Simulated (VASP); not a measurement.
# Sn3As: single point with PBE

The system is Sn3As.

```
CELL_PARAMETERS angstrom
4.67633 0.00000 0.00000
0.00000 4.67633 0.00000
0.00000 0.00000 4.67633
ATOMIC_POSITIONS crystal
Sn 0.50000 0.00000 0.50000
Sn 0.00000 0.50000 0.50000
Sn 0.50000 0.50000 0.00000
As 0.00000 0.00000 0.00000
```

The cell was generated, and may not be a known phase.

- Program: VASP 6.6.1
- Task: single point
- Functional: PBE
- Potentials or basis: VASP PAW PBE potentials, release 64 (Sn_d, As)
- Cutoff: 520 eV
- k mesh: 4 × 4 × 4
- Occupations: gaussian, width 0.1 eV
- Spin: no spin polarisation
- Dipole correction: no
- Further INCAR settings: ALGO = Normal; EDIFF = 1e-06; NBANDS = 32

| Quantity | Value |
| --- | --- |
| Pressure | 0.0 GPa |
| Band gap on the k mesh | zero (an odd number of electrons rules out a gap without spin polarisation) |

Levels at points of the mesh, in eV from the Fermi level:
```csv
k point,band 21,band 22,band 23,band 24,band 25,band 26
"(0.00, 0.00, 0.00)",-4.07,-4.07,0.83,0.83,0.83,2.36
"(0.50, 0.00, 0.00)",-2.55,-1.87,-1.87,-1.03,-0.21,2.50
"(0.50, 0.50, 0.00)",-1.46,-1.22,-1.22,-0.58,0.06,0.06
"(0.50, 0.50, 0.50)",-5.08,-5.08,-4.92,3.48,3.48,3.48
```

Run time: 39 s on 1 thread of Intel Xeon 8259CL (shared host), peak memory 0.21 GiB.

Caveat: spin-orbit coupling is left out, which moves the levels of the heavy elements.
